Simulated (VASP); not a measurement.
# Cu (Fm-3m) in VASP: notebook, part 2 of 2

VASP 6.6.1. Earlier steps stand in the parts before.

## Step 3: Single point, PBE

File INCAR:

```
  PREC = Accurate
  ENCUT = 600
  EDIFF = 1E-6
  ISMEAR = 0
  SIGMA = 0.1
  LREAL = F
  LASPH = T
  NELM = 120
  ALGO = Normal
  ISIF = 2
  LWAVE = F
  LCHARG = T
  GGA = PE
  LELF = T
  LVHAR = T
  NBANDS = 12
  GGA_COMPAT = F
```

File KPOINTS:

```
Automatic mesh
0
Gamma
  10 10 10
```

File POSCAR:

```
Cu
1.0
    0.0000000000      1.8135739167      1.8135739167
    1.8135739167      0.0000000000      1.8135739167
    1.8135739167      1.8135739167      0.0000000000
Cu
1
Direct
    0.0000000000      0.0000000000      0.0000000000
```

Potentials or basis: VASP PAW PBE potentials, release 64 (Cu).

Launch:

```sh
$ cat potpaw_PBE.64/Cu/POTCAR > POTCAR
$ mpirun -np 1 vasp_std > vasp.out
```

OUTCAR:

```text
PREC = Accurate
   ENCUT = 600
   EDIFF = 1E-6
   ISMEAR = 0
   LREAL = F
   LASPH = T
   NELM = 120
   ISIF = 2
   GGA = PE

 ion  position               nearest neighbor table
   1  0.000  0.000  0.000-

  LATTYP: Found a face centered cubic cell.
 ALAT       =     3.6271478334

  Lattice vectors:

 A1 = (   0.0000000000,   1.8135739167,   1.8135739167)
 A2 = (   1.8135739167,   0.0000000000,   1.8135739167)
 A3 = (   1.8135739167,   1.8135739167,   0.0000000000)
[... 537 lines left out ...]
     11      30.0022      0.00000
     12      44.8572      0.00000

 [... further k-points ...]

------------------------ aborting loop because EDIFF is reached ----------------------------------------

  FORCE on cell =-STRESS in cart. coord.  units (eV):
  Direction    XX          YY          ZZ          XY          YZ          ZX
  --------------------------------------------------------------------------------------
  -------------------------------------------------------------------------------------
  Total        0.0862387      0.0862387      0.0862387     -0.0000000      0.0000000      0.0000000
  in kB       11.5818227     11.5818227     11.5818227     -0.0000000      0.0000000      0.0000000
  external PRESSURE =      11.5818227 kB  Pullay stress =       0.0000000 kB

 VOLUME and BASIS-vectors are now :
 -----------------------------------------------------------------------------
  energy-cutoff  :      600.00
  volume of cell :       11.93
      direct lattice vectors                 reciprocal lattice vectors
     0.000000000  1.813573917  1.813573917    -0.275698716  0.275698716  0.275698716
     1.813573917  0.000000000  1.813573917     0.275698716 -0.275698716  0.275698716
     1.813573917  1.813573917  0.000000000     0.275698716  0.275698716 -0.275698716

 POSITION                                       TOTAL-FORCE (eV/Angst)
 -----------------------------------------------------------------------------------
      0.00000      0.00000      0.00000         0.000000     -0.000000      0.000000
 -----------------------------------------------------------------------------------
    total drift:                                0.000000      0.000000      0.000000

  FREE ENERGIE OF THE ION-ELECTRON SYSTEM (eV)
  ---------------------------------------------------
  free  energy   TOTEN  =        -3.7146413310 eV

  energy  without entropy=       -3.7118874818  energy(sigma->0) =       -3.71326441
```

Run time: 8.3 s. Hardware: 1 thread of Intel Xeon 8481C, shared host; peak memory 0.13 GiB.

What came out:

```
Free energy            : -3.7146 eV
Pressure               : 1.2 GPa
Band gap on the k mesh : zero (an odd number of electrons rules out a gap without spin polarisation)
```

Levels at points of the mesh, in eV from the Fermi level:
| k point | band 3 | band 4 | band 5 | band 6 | band 7 | band 8 | band 9 | band 10 |
| --- | --- | --- | --- | --- | --- | --- | --- | --- |
| (0.00, 0.00, 0.00) | -2.89 | -2.89 | -2.08 | -2.08 | 22.62 | 25.19 | 25.19 | 25.19 |
| (0.50, 0.00, 0.00) | -2.92 | -1.52 | -1.52 | -0.86 | 3.81 | 21.12 | 22.02 | 22.02 |
| (0.50, 0.50, 0.00) | -1.54 | -1.38 | -1.38 | 1.61 | 7.15 | 13.11 | 13.11 | 17.58 |

## Step 4: Single point, PBE

File INCAR:

```
SYSTEM = Cu
PREC = Accurate
ENCUT = 600
EDIFF = 1E-6
ISMEAR = 0
SIGMA = 0.1
LREAL = .False.
LASPH = .True.
NELM = 120
ALGO = Normal
ISIF = 2
LWAVE = .False.
LCHARG = .False.
GGA = PE
NBANDS = 12
GGA_COMPAT = .False.
```

File KPOINTS:

```
regular mesh
0
Gamma
  20 20 20
  0 0 0
```

File POSCAR:

```
Cu
1.0
    0.0000000000      1.8144668028      1.8144668028
    1.8144668028      0.0000000000      1.8144668028
    1.8144668028      1.8144668028      0.0000000000
Cu
1
Direct
    0.0000000000      0.0000000000      0.0000000000
```

Potentials or basis: VASP PAW PBE potentials, release 64 (Cu).

Launch:

```sh
$ cat potpaw_PBE.64/Cu/POTCAR > POTCAR
$ mpirun -np 1 vasp_std > vasp.out
```

OUTCAR:

```text
SYSTEM = Cu
   PREC = Accurate
   ENCUT = 600
   EDIFF = 1E-6
   ISMEAR = 0
   LREAL = .False.
   LASPH = .True.
   NELM = 120
   ISIF = 2
   GGA = PE

 ion  position               nearest neighbor table
   1  0.000  0.000  0.000-

  LATTYP: Found a face centered cubic cell.
 ALAT       =     3.6289336056

  Lattice vectors:

 A1 = (   0.0000000000,   1.8144668028,   1.8144668028)
 A2 = (   1.8144668028,   0.0000000000,   1.8144668028)
 A3 = (   1.8144668028,   1.8144668028,   0.0000000000)

[... 538 lines left out ...]
     12      34.4662      0.00000

 [... further k-points ...]

------------------------ aborting loop because EDIFF is reached ----------------------------------------

  FORCE on cell =-STRESS in cart. coord.  units (eV):
  Direction    XX          YY          ZZ          XY          YZ          ZX
  --------------------------------------------------------------------------------------
  -------------------------------------------------------------------------------------
  Total        0.0548126      0.0548126      0.0548126     -0.0000000     -0.0000000      0.0000000
  in kB        7.3504461      7.3504461      7.3504461     -0.0000000     -0.0000000      0.0000000
  external PRESSURE =       7.3504461 kB  Pullay stress =       0.0000000 kB

 VOLUME and BASIS-vectors are now :
 -----------------------------------------------------------------------------
  energy-cutoff  :      600.00
  volume of cell :       11.95
      direct lattice vectors                 reciprocal lattice vectors
     0.000000000  1.814466803  1.814466803    -0.275563047  0.275563047  0.275563047
     1.814466803  0.000000000  1.814466803     0.275563047 -0.275563047  0.275563047
     1.814466803  1.814466803  0.000000000     0.275563047  0.275563047 -0.275563047

 POSITION                                       TOTAL-FORCE (eV/Angst)
 -----------------------------------------------------------------------------------
      0.00000      0.00000      0.00000         0.000000      0.000000      0.000000
 -----------------------------------------------------------------------------------
    total drift:                               -0.000000      0.000000      0.000000

  FREE ENERGIE OF THE ION-ELECTRON SYSTEM (eV)
  ---------------------------------------------------
  free  energy   TOTEN  =        -3.7294030326 eV

  energy  without entropy=       -3.7280706139  energy(sigma->0) =       -3.72873682
```

OSZICAR:

```text
N       E                     dE             d eps       ncg     rms          rms(c)
DAV:   1     0.480650389165E+02    0.48065E+02   -0.58284E+03  6652   0.172E+03
DAV:   2    -0.295002269021E+01   -0.51015E+02   -0.47087E+02  6380   0.220E+02
DAV:   3    -0.461565477050E+01   -0.16656E+01   -0.16495E+01  7180   0.448E+01
DAV:   4    -0.462687119498E+01   -0.11216E-01   -0.11215E-01  7060   0.325E+00
DAV:   5    -0.462697352808E+01   -0.10233E-03   -0.10233E-03  7320   0.314E-01    0.765E+00
DAV:   6    -0.411738781158E+01    0.50959E+00   -0.14628E+01  7332   0.732E+01    0.398E+00
DAV:   7    -0.374157696445E+01    0.37581E+00   -0.23306E+00  7328   0.292E+01    0.570E-01
DAV:   8    -0.373102662776E+01    0.10550E-01   -0.46383E-03  7148   0.105E+00    0.305E-01
DAV:   9    -0.372940388620E+01    0.16227E-02   -0.10172E-02  7620   0.178E+00    0.312E-02
DAV:  10    -0.372940389125E+01   -0.50463E-08   -0.48348E-05  9196   0.119E-01    0.708E-03
DAV:  11    -0.372940303262E+01    0.85862E-06   -0.40481E-07  5200   0.105E-02
   1 F= -.37294030E+01 E0= -.37287368E+01  d E =-.133242E-02
```

stdout:

```text
POSCAR found type information on POSCAR Cu
 POSCAR found :  1 types and       1 ions
 scaLAPACK will be used
 LDA part: xc-table for (Slater+PW92), standard interpolation
 POSCAR, INCAR and KPOINTS ok, starting setup
 FFT: planning ... GRIDC
 FFT: planning ... GRID_SOFT
 FFT: planning ... GRID
 WAVECAR not read
 entering main loop
```

Run time: 23 s. Hardware: 1 thread of Intel Xeon 8481C, shared host; peak memory 0.17 GiB.

Results:

```yaml
Free_energy: -3.7294 eV
Pressure: 0.7 GPa
Band_gap_on_the_k_mesh: zero (an odd number of electrons rules out a gap without spin polarisation)
```
